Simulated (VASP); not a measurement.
# Na (Fm-3m) in VASP: further runs

The runs below take Na through relaxation of cell and atoms, with PBEsol.

Everything below comes from runs of VASP 6.6.1. Logs are shortened: lines on timing, memory, paths and dates and some standing lists are left out, and cuts for length are marked.

## 1. The cell of the first run

Symmetry: Fm-3m, No. 225, cubic system. Conventional cell: a = 3.049 Å, b = 3.049 Å, c = 3.049 Å, α = 90.00°, β = 90.00°, γ = 90.00°. Within 2.9 Å of Na (site symmetry m-3m) lie 12 Na at 2.16 Å.

This isn't the form of Na at room conditions, which is bcc.

## 2. Relaxation of cell and atoms, PBEsol, target pressure 300 GPa, at which the enthalpy is minimised

Contents of INCAR:

```
PREC = Accurate
ENCUT = 500
EDIFF = 1E-7
ISMEAR = 0
SIGMA = 0.1
LREAL = False
LASPH = True
NELM = 120
ALGO = Normal
ISIF = 3
LWAVE = False
LCHARG = False
GGA = PS
IBRION = 2
NSW = 70
EDIFFG = -0.004
PSTRESS = 3000.0
GGA_COMPAT = False
NELMIN = 4
```

Contents of KPOINTS:

```
Automatic mesh
0
Gamma
  22 22 22
```

Contents of POSCAR:

```
Na
1.0
    0.0000000000      1.5245874664      1.5245874664
    1.5245874664      0.0000000000      1.5245874664
    1.5245874664      1.5245874664      0.0000000000
Na
1
Direct
    0.0000000000      0.0000000000      0.0000000000
```

Potentials or basis: VASP PAW PBE potentials, release 64 (Na_pv).

On the command line:

```sh
cat potpaw_PBE.64/Na_pv/POTCAR > POTCAR
mpirun -np 1 vasp_std > vasp.out
```

OUTCAR:

```text
PREC = Accurate
   ENCUT = 500
   EDIFF = 1E-7
   ISMEAR = 0
   LREAL = False
   LASPH = True
   NELM = 120
   ISIF = 3
   GGA = PS
   IBRION = 2
   NSW = 70
   EDIFFG = -0.004
   PSTRESS = 3000.0
   NELMIN = 4

 ion  position               nearest neighbor table
   1  0.000  0.000  0.000-

  LATTYP: Found a face centered cubic cell.
 ALAT       =     3.0491749328

  Lattice vectors:

 A1 = (   0.0000000000,   1.5245874664,   1.5245874664)
 A2 = (   1.5245874664,   0.0000000000,   1.5245874664)
 A3 = (   1.5245874664,   1.5245874664,   0.0000000000)

Analysis of symmetry for initial positions (statically):
=====================================================================
 Subroutine PRICEL returns:
 Original cell was already a primitive cell.

 Routine SETGRP: Setting up the symmetry group for a
 face centered cubic supercell.

 Subroutine GETGRP returns: Found 48 space group operations
 (whereof 48 operations were pure point group operations)
 out of a pool of 48 trial point group operations.

The static configuration has the point symmetry O_h .

Analysis of symmetry for dynamics (positions and initial velocities):
=====================================================================
 Subroutine PRICEL returns:
 Original cell was already a primitive cell.

 Routine SETGRP: Setting up the symmetry group for a
 face centered cubic supercell.

 Subroutine GETGRP returns: Found 48 space group operations
 (whereof 48 operations were pure point group operations)
 out of a pool of 48 trial point group operations.

The dynamic configuration has the point symmetry O_h .

 Subroutine INISYM returns: Found 48 space group operations
 (whereof 48 operations are pure point group operations),
 and found     1 'primitive' translations

----------------------------------------------------------------------------------------

                                     Primitive cell

  volume of cell :       7.0874

  direct lattice vectors                    reciprocal lattice vectors
     0.000000000  1.524587466  1.524587466    -0.327957570  0.327957570  0.327957570
     1.524587466  0.000000000  1.524587466     0.327957570 -0.327957570  0.327957570
     1.524587466  1.524587466  0.000000000     0.327957570  0.327957570 -0.327957570

  length of vectors
     2.156092272  2.156092272  2.156092272     0.568039173  0.568039173  0.568039173

  position of ions in fractional coordinates (direct lattice)
     0.000000000  0.000000000  0.000000000

  ion indices of the primitive-cell ions
   primitive index   ion index
                 1           1

----------------------------------------------------------------------------------------

 KPOINTS: Automatic mesh

Automatic generation of k-mesh.
 Grid dimensions read from file:
 generate k-points for:   22   22   22

 Generating k-lattice:

  Cartesian coordinates                     Fractional coordinates (reciprocal lattice)
    -0.014907162  0.014907162  0.014907162     0.045454545  0.000000000  0.000000000
     0.014907162 -0.014907162  0.014907162     0.000000000  0.045454545  0.000000000
     0.014907162  0.014907162 -0.014907162     0.000000000  0.000000000  0.045454545

  Length of vectors
     0.025819962  0.025819962  0.025819962

  Shift w.r.t. Gamma in fractional coordinates (k-lattice)
     0.000000000  0.000000000  0.000000000

 Subroutine IBZKPT returns following result:
 ===========================================

 Found    328 irreducible k-points:

 Following reciprocal coordinates:
            Coordinates               Weight
  0.000000  0.000000  0.000000      1.000000
  0.045455  0.000000  0.000000      8.000000
  0.090909  0.000000  0.000000      8.000000
  0.136364  0.000000  0.000000      8.000000
  0.181818  0.000000  0.000000      8.000000
  0.227273  0.000000  0.000000      8.000000
[... 16 lines left out ...]
  0.500000  0.045455  0.000000     24.000000
 -0.454545  0.045455  0.000000     24.000000
 [... further k-points ...]
   k-points           NKPTS =    328   k-points in BZ     NKDIM =    328   number of bands    NBANDS=      7
   number of dos      NEDOS =    301   number of ions     NIONS =      1
   total plane-waves  NPLWV =   4096
   dimension x,y,z NGX =    16 NGY =   16 NGZ =   16
   dimension x,y,z NGXF=    32 NGYF=   32 NGZF=   32
   ions per type =               1
   NGX,Y,Z   is equivalent  to a cutoff of  12.34, 12.34, 12.34 a.u.
   NGXF,Y,Z  is equivalent  to a cutoff of  24.67, 24.67, 24.67 a.u.
 SYSTEM =  unknown system
   PREC   = accura    normal or accurate (medium, high low for compatibility)
   ISTART =      0    job   : 0-new  1-cont  2-samecut
   ICHARG =      2    charge: 1-file 2-atom 10-const
   ISPIN  =      1    spin polarized calculation?
   LNONCOLLINEAR =      F non collinear calculations
   LSORBIT =      F    spin-orbit coupling
   LASPH  =      T    aspherical Exc in radial PAW
   ENCUT  =  500.0 eV  36.75 Ry    6.06 a.u.   3.93  3.93  3.93*2*pi/ulx,y,z
   NELM   =    120;   NELMIN=  4; NELMDL= -5     # of ELM steps
   EDIFF  = 0.1E-06   stopping-criterion for ELM
   LREAL  =      F    real-space projection
   EDIFFG = -.4E-02   stopping-criterion for IOM
   NSW    =     70    number of steps for IOM
   IBRION =      2    ionic relax: 0-MD 1-quasi-New 2-CG
   NFREE  =      1    steps in history (QN), initial steepest desc. (CG)
   ISIF   =      3    stress and relaxation
   ISYM   =      2    0-nonsym 1-usesym 2-fastsym
   POTIM  = 0.5000    time-step for ionic-motion
   TEBEG  =    0.0;   TEEND  =   0.0 temperature during run
   PSTRESS= 3000.0 pullay stress
   NELECT =       7.0000    total number of electrons
   NUPDOWN=      -1.0000    fix difference up-down
   EMIN   =  10.00;   EMAX   =-10.00  energy-range for DOS
   EFERMI =   0.00;   METHOD = LEGACY
   ISMEAR =     0;   SIGMA  =   0.10  broadening in eV -4-tet -1-fermi 0-gaus
   EFERMI_NEDOS =   21; number of points for ismear=-14 and -15
   IALGO  =     38    algorithm
   IMIX   =      4    mixing-type and parameters
     AMIX     =   0.40;   BMIX     =  1.00
     AMIX_MAG =   1.60;   BMIX_MAG =  1.00
  volume/ion in A,a.u.               =       7.09        47.83
  Fermi-wavevector in a.u.,A,eV,Ry     =   1.630341  3.080898 36.164454  2.658012
  Thomas-Fermi vector in A             =   2.722658
   LORBIT       =      0    0 simple, 1 ext, 2 COOP (PROOUT), +10 PAW based schemes
   GGA     = PS    functional components
   LHFCALC =     F    Hartree Fock is set to
   AEXX    =    0.0000 exact exchange contribution
   IVDW    =     0    specifies the selected vdW correction
   LEPSILON=     F    determine dielectric tensor
   LRPA    =     F    only Hartree local field effects (RPA)
 conjugate gradient relaxation of ions
 non-spin polarized calculation
 Gauss-broadening in eV      SIGMA  =   0.10
  energy-cutoff  :      500.00
  volume of cell :        7.09
 maximum number of plane-waves:       190
   NGX =  7   NGY =  7   NGZ =  7

--------------------------------------- Ionic step        1  -------------------------------------------

 number of electron       6.9999994 magnetization

 Free energy of the ion-electron system (eV)
  ---------------------------------------------------
  ext. energy  EPLUGINS =         0.00000000
  ---------------------------------------------------
  free energy    TOTEN  =         5.38775481 eV

  energy without entropy =        5.38904215  energy(sigma->0) =        5.38839848

------------------------ aborting loop because EDIFF is reached ----------------------------------------

  FORCE on cell =-STRESS in cart. coord.  units (eV):
  Direction    XX          YY          ZZ          XY          YZ          ZX
  --------------------------------------------------------------------------------------
  -------------------------------------------------------------------------------------
  Total       13.3241164     13.3241164     13.3241164      0.0000000      0.0000000      0.0000000
  in kB     3012.0485691   3012.0485691   3012.0485691      0.0000000      0.0000000      0.0000000
  external PRESSURE =      12.0485691 kB  Pullay stress =    3000.0000000 kB

 VOLUME and BASIS-vectors are now :
 -----------------------------------------------------------------------------
  energy-cutoff  :      500.00
  volume of cell :        7.09
      direct lattice vectors                 reciprocal lattice vectors
     0.000000000  1.524587466  1.524587466    -0.327957570  0.327957570  0.327957570
     1.524587466  0.000000000  1.524587466     0.327957570 -0.327957570  0.327957570
     1.524587466  1.524587466  0.000000000     0.327957570  0.327957570 -0.327957570
[... 44 lines left out ...]
  FREE ENERGIE OF THE ION-ELECTRON SYSTEM (eV)
  ---------------------------------------------------
  free  energy   TOTEN  =         5.2857618402 eV

  energy  without entropy=        5.2870359150  energy(sigma->0) =        5.28639888

  enthalpy is  TOTEN    =        18.6592110830 eV   P V=       13.3734492428

--------------------------------------- Ionic step        3  -------------------------------------------

 number of electron       6.9999994 magnetization

 Free energy of the ion-electron system (eV)
  ---------------------------------------------------
  ext. energy  EPLUGINS =         0.00000000
  ---------------------------------------------------
  free energy    TOTEN  =         5.36711508 eV

  energy without entropy =        5.36839991  energy(sigma->0) =        5.36775750

 E-fermi :  14.3070     XC(G=0): -13.2849

 val. band max:       14.3040932885   @ k =  -0.3182   0.2273   0.0000
 cond. band min:      14.3351356185   @ k =  -0.2273   0.3182   0.0909
 fundamental gap:      0.0310423299
 Fermi energy:        14.3069703117

 k-point     1 :       0.0000    0.0000    0.0000
  band No.  band energies     occupation
      1     -14.0552      2.00000
      2     -14.0552      2.00000
      3     -14.0552      2.00000
      4       5.5578      2.00000
      5      37.5880      0.00000
      6      37.5880      0.00000
      7      37.5880      0.00000

 k-point     2 :       0.0455    0.0000    0.0000
  band No.  band energies     occupation
      1     -14.1379      2.00000
      2     -14.0620      2.00000
      3     -14.0620      2.00000
      4       5.6896      2.00000
      5      36.1967      0.00000
      6      37.6090      0.00000
      7      37.6090      0.00000
[... 201 lines left out ...]
 k-point    23 :       0.5000    0.0455    0.0000
  band No.  band energies     occupation
      1     -17.5117      2.00000
      2     -14.4285      2.00000
      3     -14.3970      2.00000
      4      15.5526      0.00000
      5      16.6912      0.00000
      6      33.5249      0.00000
      7      34.7522      0.00000

 k-point    24 :      -0.4545    0.0455    0.0000
  band No.  band energies     occupation
      1     -17.4911      2.00000
      2     -14.4381      2.00000
      3     -14.3831      2.00000
      4      15.1125      0.00000
      5      17.1580      0.00000
      6      33.4974      0.00000
      7      34.8413      0.00000

 [... further k-points ...]

------------------------ aborting loop because EDIFF is reached ----------------------------------------

  FORCE on cell =-STRESS in cart. coord.  units (eV):
  Direction    XX          YY          ZZ          XY          YZ          ZX
  --------------------------------------------------------------------------------------
  -------------------------------------------------------------------------------------
  Total       13.2899149     13.2899149     13.2899149      0.0000000     -0.0000000      0.0000000
  in kB     2999.6605291   2999.6605291   2999.6605291      0.0000000     -0.0000000      0.0000000
  external PRESSURE =      -0.3394709 kB  Pullay stress =    3000.0000000 kB

 VOLUME and BASIS-vectors are now :
 -----------------------------------------------------------------------------
  energy-cutoff  :      500.00
  volume of cell :        7.10
      direct lattice vectors                 reciprocal lattice vectors
     0.000000000  1.525375945  1.525375945    -0.327788046  0.327788046  0.327788046
     1.525375945  0.000000000  1.525375945     0.327788046 -0.327788046  0.327788046
     1.525375945  1.525375945  0.000000000     0.327788046  0.327788046 -0.327788046

 POSITION                                       TOTAL-FORCE (eV/Angst)
 -----------------------------------------------------------------------------------
      0.00000      0.00000      0.00000         0.000000      0.000000      0.000000
 -----------------------------------------------------------------------------------
    total drift:                                0.000000      0.000000     -0.000000

  FREE ENERGIE OF THE ION-ELECTRON SYSTEM (eV)
  ---------------------------------------------------
  free  energy   TOTEN  =         5.3671150840 eV

  energy  without entropy=        5.3683999146  energy(sigma->0) =        5.36775750

  enthalpy is  TOTEN    =        18.6585340469 eV   P V=       13.2914189629

 reached required accuracy - stopping structural energy minimisation
```

Wall time 29 s (1 thread of Intel Xeon 8481C, shared host); peak memory 0.12 GiB.

Results:

| Property | Result |
| --- | --- |
| Free energy | 5.3671 eV |
| Relaxed volume | 7.10 Å³/atom |
| Relaxed cell | a = 2.157 Å, b = 2.157 Å, c = 2.157 Å, α = 60.00°, β = 60.00°, γ = 60.00° |
| Space group after relaxing (to 0.1 Å) | Fm-3m (No. 225) |
| Energy change on relaxing (the run minimises the enthalpy) | -20.6 meV/atom |
| Ionic steps | 3 |
| Pressure after relaxing | 300.0 GPa |
| Band gap on the k mesh | zero (an odd number of electrons rules out a gap without spin polarisation) |

Step by step:
| step | energy change (eV) | largest force (eV/Å) | pressure (GPa) | volume (Å³) |
| --- | --- | --- | --- | --- |
| 1 | 0.0000 | 0.0000 | 301.20 | 7.09 |
| 2 | -0.1020 | 0.0000 | 294.98 | 7.14 |
| 3 | -0.0206 | 0.0000 | 299.97 | 7.10 |

Final structure:
```
Na
1.0
     0.00000    1.52538    1.52538
     1.52538    0.00000    1.52538
     1.52538    1.52538    0.00000
Na
1
Direct
  0.00000 0.00000 0.00000
```

Levels at points of the mesh, in eV from the Fermi level:
```tsv
k point	band 1	band 2	band 3	band 4	band 5	band 6	band 7
(0.00, 0.00, 0.00)	-28.36	-28.36	-28.36	-8.75	23.28	23.28	23.28
(0.50, 0.00, 0.00)	-31.85	-28.69	-28.69	1.50	2.00	20.44	20.44
(0.50, 0.50, 0.00)	-31.44	-29.38	-29.38	1.30	5.89	8.96	20.90
```

Caveat: the cell is relaxed towards a set pressure, so the run minimises the enthalpy, not the energy; the PAW data sets were made with another functional, which shifts forces and pressure a little.

## 3. Relaxation of cell and atoms, PBEsol, target pressure 400 GPa, at which the enthalpy is minimised

Contents of INCAR:

```
SYSTEM = Na
ALGO = Normal ; EDIFF = 1E-7
EDIFFG = -0.004 ; ENCUT = 500
GGA = PS ; GGA_COMPAT = .False.
IBRION = 2 ; ISIF = 3
ISMEAR = 0 ; LASPH = .True.
LCHARG = .False. ; LREAL = .False.
LWAVE = .False. ; NELM = 120
NELMIN = 4 ; NSW = 70
PREC = Accurate ; PSTRESS = 4000.0
SIGMA = 0.1
```

Contents of KPOINTS:

```
k-points
0
Gamma
  22 22 22
  0 0 0
```

POSCAR is that of step 2.

Potentials or basis: VASP PAW PBE potentials, release 64 (Na_pv).

On the command line:

```sh
cat potpaw_PBE.64/Na_pv/POTCAR > POTCAR
mpirun -np 1 vasp_std > vasp.out
```

Wall time 21 s (1 thread of Intel Xeon 8481C, shared host); peak memory 0.12 GiB.

It converged, with:

```yaml
Free_energy: 6.9681 eV
Relaxed_volume: 6.36 Å³/atom
Relaxed_cell: a = 2.080 Å, b = 2.080 Å, c = 2.080 Å, α = 60.00°, β = 60.00°, γ = 60.00°
Space_group_after_relaxing_to_0.1_Å: Fm-3m (No. 225)
Energy_change_on_relaxing_the_run_minimises_the_enthalpy: +1580.3 meV/atom
Ionic_steps: 5
Pressure_after_relaxing: 400.0 GPa
Band_gap_on_the_k_mesh: zero (an odd number of electrons rules out a gap without spin polarisation)
```

The path:
```
step  energy change (eV)  largest force (eV/Å)  pressure (GPa)  volume (Å³)
   1              0.0000                0.0000          301.20         7.09
   2             16.9452                0.0000         1745.69         3.48
   3              1.1654                0.0000          373.16         6.53
   4              1.4825                0.0000          393.63         6.40
   5              1.5803                0.0000          400.01         6.36
```

Final structure:
```
CELL_PARAMETERS angstrom
0.00000 1.47044 1.47044
1.47044 0.00000 1.47044
1.47044 1.47044 0.00000
ATOMIC_POSITIONS crystal
Na 0.00000 0.00000 0.00000
```

Levels at points of the mesh, in eV from the Fermi level:
| k point | band 1 | band 2 | band 3 | band 4 | band 5 | band 6 | band 7 |
| --- | --- | --- | --- | --- | --- | --- | --- |
| (0.00, 0.00, 0.00) | -29.19 | -29.19 | -29.19 | -9.03 | 24.08 | 24.08 | 24.08 |
| (0.50, 0.00, 0.00) | -33.53 | -29.59 | -29.59 | 1.76 | 1.92 | 21.02 | 25.73 |
| (0.50, 0.50, 0.00) | -33.00 | -30.45 | -30.45 | 0.68 | 6.50 | 8.65 | 22.32 |

Caveat: the cell is relaxed towards a set pressure, so the run minimises the enthalpy, not the energy; atoms lie so close that the PAW spheres overlap strongly, which falsifies energies and pressures; the PAW data sets were made with another functional, which shifts forces and pressure a little.

The gap in the log of VASP goes by the Fermi energy; the results here count the filled bands.